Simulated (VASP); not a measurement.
Here is a VASP 6.6.1 calculation.

The input INCAR:

```
SYSTEM = SrSc3Zn
PREC = Accurate
ENCUT = 500
EDIFF = 1E-6
ISMEAR = 0
SIGMA = 0.1
LREAL = .FALSE.
LASPH = .TRUE.
NELM = 200
ALGO = Normal
ISIF = 2
LWAVE = .FALSE.
LCHARG = .FALSE.
ISPIN = 2
MAGMOM = 0 1 1 1 0
LORBIT = 11
LMAXMIX = 4
GGA = PE
NBANDS = 40
GGA_COMPAT = .FALSE.
```

The input KPOINTS:

```
Automatic mesh
0
G
  4 4 4
  0 0 0
```

File POSCAR:

```
SrSc3Zn
1.0
    5.2691624558      0.0000000000      0.0000000000
    0.0000000000      5.2691624558      0.0000000000
    0.0000000000      0.0000000000      5.2691624558
Sr Sc Zn
1 3 1
Direct
    0.5000000000      0.5000000000      0.5000000000
    0.5000000000      0.0000000000      0.0000000000
    0.0000000000      0.5000000000      0.0000000000
    0.0000000000      0.0000000000      0.5000000000
    0.0000000000      0.0000000000      0.0000000000
```

Potentials or basis: VASP PAW PBE potentials, release 64 (Sr_sv, Sc_sv, Zn).

Launch:

```bash
$ cat potpaw_PBE.64/Sr_sv/POTCAR potpaw_PBE.64/Sc_sv/POTCAR potpaw_PBE.64/Zn/POTCAR > POTCAR
$ mpirun -np 1 vasp_std > vasp.out
```

Problem. Predict the net moment.

Solution. 0.00 μB per cell.

Problem. Predict the pressure.

Solution. 0.1 GPa.

Cost: the PBE single point behind this (5 atoms in its input) took 2.9 min on one MPI rank of Intel Xeon 8481C. The host was shared, so the time is rough.
